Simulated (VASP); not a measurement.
# In2WSe3 (I4/mmm) in VASP: single point with PBE

Aim: the single point of In2WSe3 with PBE.

Program: VASP 6.6.1. These are calculated values, not measurements. Logs are shortened: lines on timing, memory, paths and dates and some standing lists are left out, and cuts for length are marked.

## Step 1: The cell of the first run

The structure is tetragonal, space group I4/mmm (No. 139). The conventional cell has a = 5.112 Å, b = 5.112 Å, c = 12.371 Å, α = 90.00°, β = 90.00°, γ = 90.00°. Within 4.1 Å of In (site symmetry -4m2) lie 6 Se at 3.09 to 4.01 Å and 4 In at 3.61 Å and 4 W at 4.01 Å. Within 3.4 Å of W (site symmetry 4/mmm) lie 4 Se at 2.56 Å. Se (site symmetry mmm) has 2 W at 2.56 Å and 2 Se at 2.56 Å and 2 In at 3.09 Å within 3.4 Å. Se (site symmetry 4/mmm) has 4 Se at 2.56 Å within 3.4 Å.

The cell was generated, and may not be a known phase.

## Step 2: Single point, PBE

INCAR

```
PREC = Accurate
ENCUT = 500
EDIFF = 1E-6
ISMEAR = 0
SIGMA = 0.15
LREAL = False
LASPH = True
NELM = 120
ALGO = Normal
ISIF = 2
LWAVE = False
LCHARG = True
GGA = PE
LELF = True
LVHAR = True
NBANDS = 38
GGA_COMPAT = False
```

KPOINTS

```
Automatic mesh
0
Gamma
  3 3 3
```

POSCAR

```
In2WSe3
1.0
   -2.5561093295      2.5561093295      6.1853268182
    2.5561093295     -2.5561093295      6.1853268182
    2.5561093295      2.5561093295     -6.1853268182
In W Se
2 1 3
Direct
    0.7500000000      0.2500000000      0.5000000000
    0.2500000000      0.7500000000      0.5000000000
    0.0000000000      0.0000000000      0.0000000000
    0.5000000000      0.0000000000      0.5000000000
    0.0000000000      0.5000000000      0.5000000000
    0.5000000000      0.5000000000      0.0000000000
```

Potentials or basis: VASP PAW PBE potentials, release 64 (In_d, W_sv, Se).

Started as:

```bash
$ cat potpaw_PBE.64/In_d/POTCAR potpaw_PBE.64/W_sv/POTCAR potpaw_PBE.64/Se/POTCAR > POTCAR
$ mpirun -np 1 vasp_std > vasp.out
```

OUTCAR:

```text
PREC = Accurate
   ENCUT = 500
   EDIFF = 1E-6
   ISMEAR = 0
   LREAL = False
   LASPH = True
   NELM = 120
   ISIF = 2
   GGA = PE

 ion  position               nearest neighbor table
   1  0.750  0.250  0.500-   4 3.09   5 3.09   2 3.61   2 3.61   2 3.61   2 3.61
   2  0.250  0.750  0.500-   4 3.09   5 3.09   1 3.61   1 3.61   1 3.61   1 3.61
   3  0.000  0.000  0.000-   4 2.56   5 2.56   5 2.56   4 2.56
   4  0.500  0.000  0.500-   3 2.56   6 2.56   6 2.56   3 2.56   1 3.09   2 3.09
   5  0.000  0.500  0.500-   3 2.56   6 2.56   3 2.56   6 2.56   1 3.09   2 3.09
   6  0.500  0.500  0.000-   4 2.56   5 2.56   4 2.56   5 2.56

  LATTYP: Found a body centered tetragonal cell.
 ALAT       =     5.1122186590
 C/A-ratio  =     2.4198209156

  Lattice vectors:

 A1 = (  -2.5561093295,   2.5561093295,   6.1853268182)
 A2 = (   2.5561093295,  -2.5561093295,   6.1853268182)
 A3 = (   2.5561093295,   2.5561093295,  -6.1853268182)

Analysis of symmetry for initial positions (statically):
=====================================================================
 Subroutine PRICEL returns:
 Original cell was already a primitive cell.

 Routine SETGRP: Setting up the symmetry group for a
 body centered tetragonal supercell.

 Subroutine GETGRP returns: Found 16 space group operations
 (whereof 16 operations were pure point group operations)
 out of a pool of 16 trial point group operations.

The static configuration has the point symmetry D_4h.

Analysis of symmetry for dynamics (positions and initial velocities):
=====================================================================
 Subroutine PRICEL returns:
 Original cell was already a primitive cell.

 Routine SETGRP: Setting up the symmetry group for a
 body centered tetragonal supercell.

 Subroutine GETGRP returns: Found 16 space group operations
 (whereof 16 operations were pure point group operations)
 out of a pool of 16 trial point group operations.

The dynamic configuration has the point symmetry D_4h.

 Subroutine INISYM returns: Found 16 space group operations
 (whereof 16 operations are pure point group operations),
 and found     1 'primitive' translations

----------------------------------------------------------------------------------------

                                     Primitive cell

  volume of cell :     161.6522

  direct lattice vectors                    reciprocal lattice vectors
    -2.556109329  2.556109329  6.185326818     0.000000000  0.195609786  0.080836472
     2.556109329 -2.556109329  6.185326818     0.195609786  0.000000000  0.080836472
     2.556109329  2.556109329 -6.185326818     0.195609786  0.195609786  0.000000000

  length of vectors
     7.164192743  7.164192743  7.164192743     0.211654728  0.211654728  0.276634013

  position of ions in fractional coordinates (direct lattice)
     0.750000000  0.250000000  0.500000000
     0.250000000  0.750000000  0.500000000
     0.000000000  0.000000000  0.000000000
     0.500000000  0.000000000  0.500000000
     0.000000000  0.500000000  0.500000000
     0.500000000  0.500000000  0.000000000

  ion indices of the primitive-cell ions
   primitive index   ion index
                 1           1
                 2           2
                 3           3
                 4           4
                 5           5
                 6           6

----------------------------------------------------------------------------------------

 KPOINTS: Automatic mesh

Automatic generation of k-mesh.
 Grid dimensions read from file:
 generate k-points for:    3    3    3

 Generating k-lattice:

  Cartesian coordinates                     Fractional coordinates (reciprocal lattice)
     0.000000000  0.065203262  0.026945491     0.333333333  0.000000000 -0.000000000
     0.065203262  0.000000000  0.026945491     0.000000000  0.333333333 -0.000000000
     0.065203262  0.065203262  0.000000000     0.000000000  0.000000000  0.333333333

  Length of vectors
     0.070551576  0.070551576  0.092211338

  Shift w.r.t. Gamma in fractional coordinates (k-lattice)
     0.000000000  0.000000000  0.000000000

 Subroutine IBZKPT returns following result:
 ===========================================

 Found      6 irreducible k-points:

 Following reciprocal coordinates:
            Coordinates               Weight
  0.000000  0.000000  0.000000      1.000000
  0.333333  0.000000  0.000000      8.000000
  0.333333  0.333333  0.000000      8.000000
 -0.333333  0.333333  0.000000      4.000000
 -0.333333  0.333333  0.333333      4.000000
 -0.333333 -0.333333  0.333333      2.000000
   k-points           NKPTS =      6   k-points in BZ     NKDIM =      6   number of bands    NBANDS=     38
   number of dos      NEDOS =    301   number of ions     NIONS =      6
   total plane-waves  NPLWV = 157464
   dimension x,y,z NGX =    54 NGY =   54 NGZ =   54
   dimension x,y,z NGXF=   108 NGYF=  108 NGZF=  108
   ions per type =               2   1   3
   NGX,Y,Z   is equivalent  to a cutoff of  12.53, 12.53, 12.53 a.u.
   NGXF,Y,Z  is equivalent  to a cutoff of  25.06, 25.06, 25.06 a.u.
 SYSTEM =  unknown system
   PREC   = accura    normal or accurate (medium, high low for compatibility)
   ISTART =      0    job   : 0-new  1-cont  2-samecut
   ICHARG =      2    charge: 1-file 2-atom 10-const
   ISPIN  =      1    spin polarized calculation?
   LNONCOLLINEAR =      F non collinear calculations
   LSORBIT =      F    spin-orbit coupling
   LASPH  =      T    aspherical Exc in radial PAW
   ENCUT  =  500.0 eV  36.75 Ry    6.06 a.u.  13.06 13.06 13.06*2*pi/ulx,y,z
   NELM   =    120;   NELMIN=  2; NELMDL= -5     # of ELM steps
   EDIFF  = 0.1E-05   stopping-criterion for ELM
   LREAL  =      F    real-space projection
   EDIFFG = 0.1E-04   stopping-criterion for IOM
   NSW    =      0    number of steps for IOM
   IBRION =     -1    ionic relax: 0-MD 1-quasi-New 2-CG
   NFREE  =      0    steps in history (QN), initial steepest desc. (CG)
   ISIF   =      2    stress and relaxation
   ISYM   =      2    0-nonsym 1-usesym 2-fastsym
   POTIM  = 0.5000    time-step for ionic-motion
   TEBEG  =    0.0;   TEEND  =   0.0 temperature during run
   PSTRESS=    0.0 pullay stress
   NELECT =      58.0000    total number of electrons
   NUPDOWN=      -1.0000    fix difference up-down
   EMIN   =  10.00;   EMAX   =-10.00  energy-range for DOS
   EFERMI =   0.00;   METHOD = LEGACY
   ISMEAR =     0;   SIGMA  =   0.15  broadening in eV -4-tet -1-fermi 0-gaus
   EFERMI_NEDOS =   21; number of points for ismear=-14 and -15
   IALGO  =     38    algorithm
   IMIX   =      4    mixing-type and parameters
     AMIX     =   0.40;   BMIX     =  1.00
     AMIX_MAG =   1.60;   BMIX_MAG =  1.00
  volume/ion in A,a.u.               =      26.94       181.81
  Fermi-wavevector in a.u.,A,eV,Ry     =   1.163296  2.198311 18.412195  1.353258
  Thomas-Fermi vector in A             =   2.299848
   LORBIT       =      0    0 simple, 1 ext, 2 COOP (PROOUT), +10 PAW based schemes
   GGA     = PE    functional components
   LHFCALC =     F    Hartree Fock is set to
   AEXX    =    0.0000 exact exchange contribution
   IVDW    =     0    specifies the selected vdW correction
   LEPSILON=     F    determine dielectric tensor
   LRPA    =     F    only Hartree local field effects (RPA)
 non-spin polarized calculation
 Gauss-broadening in eV      SIGMA  =   0.15
  energy-cutoff  :      500.00
  volume of cell :      161.65
 maximum number of plane-waves:      4159
 NGX is ok and might be reduce to    54

 number of electron      57.9999996 magnetization

 Free energy of the ion-electron system (eV)
  ---------------------------------------------------
  ext. energy  EPLUGINS =         0.00000000
  ---------------------------------------------------
  free energy    TOTEN  =       -24.59276521 eV

  energy without entropy =      -24.54392167  energy(sigma->0) =      -24.56834344

 E-fermi :   5.1643     XC(G=0):  -9.5662

 val. band max:        5.0741670163   @ k =   0.3333   0.3333   0.0000
 cond. band min:       5.2669293569   @ k =  -0.3333   0.3333   0.3333
 fundamental gap:      0.1927623406
 Fermi energy:         5.1643246487

 k-point     1 :       0.0000    0.0000    0.0000
  band No.  band energies     occupation
      1     -69.0011      2.00000
      2     -33.2404      2.00000
      3     -33.2404      2.00000
      4     -33.2006      2.00000
      5     -11.3760      2.00000
      6      -9.4176      2.00000
[... 30 lines left out ...]
     37       9.7089      0.00000
     38       9.7089      0.00000

 k-point     2 :       0.3333    0.0000    0.0000
  band No.  band energies     occupation
      1     -69.0011      2.00000
      2     -33.2413      2.00000
      3     -33.2403      2.00000
      4     -33.2005      2.00000
      5     -10.8936      2.00000
      6      -9.5516      2.00000
[... 30 lines left out ...]
     37       8.6234      0.00000
     38       9.4264      0.00000

 k-point     3 :       0.3333    0.3333    0.0000
  band No.  band energies     occupation
      1     -69.0012      2.00000
      2     -33.2412      2.00000
      3     -33.2412      2.00000
      4     -33.2004      2.00000
      5     -10.3782      2.00000
      6      -9.6071      2.00000
[... 30 lines left out ...]
     37       9.2767      0.00000
     38       9.6112      0.00000

 k-point     4 :      -0.3333    0.3333    0.0000
  band No.  band energies     occupation
      1     -69.0011      2.00000
      2     -33.2412      2.00000
      3     -33.2412      2.00000
      4     -33.2004      2.00000
      5     -10.4246      2.00000
      6      -9.3770      2.00000
[... 30 lines left out ...]
     37       9.0210      0.00000
     38       9.7621      0.00000

 k-point     5 :      -0.3333    0.3333    0.3333
  band No.  band energies     occupation
      1     -69.0011      2.00000
      2     -33.2413      2.00000
      3     -33.2403      2.00000
      4     -33.2005      2.00000
      5     -10.8613      2.00000
      6      -9.6857      2.00000
[... 30 lines left out ...]
     37       8.1500      0.00000
     38       9.6135      0.00000

 k-point     6 :      -0.3333   -0.3333    0.3333
  band No.  band energies     occupation
      1     -69.0011      2.00000
      2     -33.2404      2.00000
      3     -33.2404      2.00000
      4     -33.2006      2.00000
      5     -11.3482      2.00000
      6      -9.4935      2.00000
[... 30 lines left out ...]
     37       9.7158      0.00000
     38       9.9387      0.00000

------------------------ aborting loop because EDIFF is reached ----------------------------------------

  FORCE on cell =-STRESS in cart. coord.  units (eV):
  Direction    XX          YY          ZZ          XY          YZ          ZX
  --------------------------------------------------------------------------------------
  -------------------------------------------------------------------------------------
  Total        0.1437293      0.1437293      0.7980682      0.0000000      0.0000000      0.0000000
  in kB        1.4245391      1.4245391      7.9098651      0.0000000      0.0000000      0.0000000
  external PRESSURE =       3.5863144 kB  Pullay stress =       0.0000000 kB

 VOLUME and BASIS-vectors are now :
 -----------------------------------------------------------------------------
  energy-cutoff  :      500.00
  volume of cell :      161.65
      direct lattice vectors                 reciprocal lattice vectors
    -2.556109329  2.556109329  6.185326818     0.000000000  0.195609786  0.080836472
     2.556109329 -2.556109329  6.185326818     0.195609786  0.000000000  0.080836472
     2.556109329  2.556109329 -6.185326818     0.195609786  0.195609786  0.000000000

 POSITION                                       TOTAL-FORCE (eV/Angst)
 -----------------------------------------------------------------------------------
      0.00000      2.55611      3.09266        -0.000000     -0.000000      0.000000
      2.55611      0.00000      3.09266         0.000000      0.000000     -0.000000
      0.00000      0.00000      0.00000         0.000000     -0.000000     -0.000000
      0.00000      2.55611      0.00000         0.000000     -0.000000     -0.000000
      2.55611      0.00000      0.00000         0.000000     -0.000000     -0.000000
      0.00000      0.00000      6.18533         0.000000     -0.000000     -0.000000
 -----------------------------------------------------------------------------------
    total drift:                               -0.000000      0.000000      0.000000

  FREE ENERGIE OF THE ION-ELECTRON SYSTEM (eV)
  ---------------------------------------------------
  free  energy   TOTEN  =       -24.5927652138 eV

  energy  without entropy=      -24.5439216730  energy(sigma->0) =      -24.56834344
```

Wall time 1.9 min (1 thread of Intel Xeon 8481C, shared host); peak memory 0.39 GiB.

Results:

* Free energy: -24.5928 eV
* Pressure: 0.4 GPa
* Band gap on the k mesh: zero (bands 29 and 30 overlap by 0.52 eV)

Caveat: the k points lie up to 0.44 Å⁻¹ apart, too coarse for converged energies and pressures of a metal; spin-orbit coupling is left out, which moves the levels of the heavy elements.

The gap in the log of VASP goes by the Fermi energy; the results here count the filled bands.